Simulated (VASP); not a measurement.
A run of VASP 6.6.1:

INCAR

```
SYSTEM = GaMo
ALGO = Normal ; EDIFF = 1E-6
EDIFFG = -0.08 ; ENCUT = 600
GGA = PE ; IBRION = 2
ISIF = 3 ; ISMEAR = 0
LASPH = .True. ; LCHARG = .False.
LREAL = .False. ; LWAVE = .False.
NELM = 80 ; NSW = 36
PREC = Accurate ; SIGMA = 0.2
```

The input KPOINTS:

```
k-points
0
Gamma
  6 6 5
  0 0 0
```

The input POSCAR:

```
GaMo
1.0
    3.0285576800      0.0000000000      0.0000000000
    0.0000000000      3.0285576800      0.0000000000
    0.0000000000      0.0000000000      4.2827847100
Ga Mo
1 1
Direct
    0.5000000000      0.5000000000      0.5000000000
    0.0000000000      0.0000000000      0.0000000000
```

Potentials or basis: VASP PAW PBE potentials, release 64 (Ga_d, Mo_sv).

Run with:

```bash
$ cat potpaw_PBE.64/Ga_d/POTCAR potpaw_PBE.64/Mo_sv/POTCAR > POTCAR
$ mpirun -np 1 vasp_std > vasp.out
```

Hardware: 1 thread of Intel Xeon 8481C (shared host).

Task: Estimate the wall time of this run.

Result: Run time: 51 s on 1 thread of Intel Xeon 8481C, on a shared host, peak memory 0.18 GiB. Counts: scf iterations 89, k points 30, ion steps 11.
